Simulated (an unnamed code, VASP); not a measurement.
One calculation of NbAs, two programs

File INCAR:

```
SYSTEM = NbAs
ALGO = Normal
EDIFF = 1E-6
ENCUT = 500
GGA = CA
GGA_COMPAT = .False.
ISIF = 2
ISMEAR = -1
LASPH = .True.
LCHARG = .False.
LREAL = .False.
LWAVE = .False.
NBANDS = 16
NELM = 120
PREC = Accurate
SIGMA = 0.05
```

The input KPOINTS:

```
k-points
0
Gamma
  14 14 14
  0 0 0
```

Contents of POSCAR:

```
NbAs
1.0
    0.0000000000      2.1595790517      2.1595790517
    2.1595790517      0.0000000000      2.1595790517
    2.1595790517      2.1595790517      0.0000000000
Nb As
1 1
Direct
    0.0000000000      0.0000000000      0.0000000000
    0.5000000000      0.5000000000      0.5000000000
```

Input for the unnamed code:

```yaml
crystal:
  lattice:
    - [0.0, 2.1595790517, 2.1595790517]
    - [2.1595790517, 0.0, 2.1595790517]
    - [2.1595790517, 2.1595790517, 0.0]
  atoms:
    - { symbol: Nb, position: [0.0, 0.0, 0.0] }
    - { symbol: As, position: [0.5, 0.5, 0.5] }
kpoints:
  mp_grid: { grid: [14, 14, 14] }
scf:
  occupations: { method: fermi_dirac, width: 0.05 }
hamiltonian:
  xc: lda
  pseudopotentials: { kind: all_electron, lapw: { basis_error: 0.001 } }
output:
  forces: true
  stress: true
  eigenvalues: true
  populations: true
```

Change from the starting cell: volume scaled by 0.58, LAPW.

Alike in both runs: task single point; functional LDA; k mesh 14 × 14 × 14; occupations fermi-dirac, width 0.05 eV; no spin polarisation.

|  | VASP | unnamed code |
| --- | --- | --- |
| version | VASP 6.6.1 | unnamed code |
| potentials or method | VASP PAW LDA potentials, release 64 (Nb_sv, As), cutoff 500 eV | all-electron LAPW, scalar-relativistic |

The unnamed code gave:

```
pressure (GPa) : 287.9
```

Q: Estimate VASP's values.

A: Pressure (GPa): 292.9.

LDA's correlation is that of Perdew and Zunger in VASP and of Perdew and Wang (1992) in the unnamed code. Both programs put the cell under a high pressure, so it lies far from rest at this level. The unnamed code ran all-electron here, and VASP with PAW potentials.

Noted on VASP's run: the cell as given lies far from equilibrium.

Time and hardware:

- unnamed code: 40 s of wall time on 1 thread of an Arm Neoverse V1, started by `dft run input.yaml --threads 1 --pin off --max-ram 2048MiB --backend cpu --events-out ev --progress --plain --runs-dir out`.

Each run was timed once on a shared host, so it is rough. A run may also have computed things that aren't shown. The unnamed code was a development build. These times show the scale of the cost.
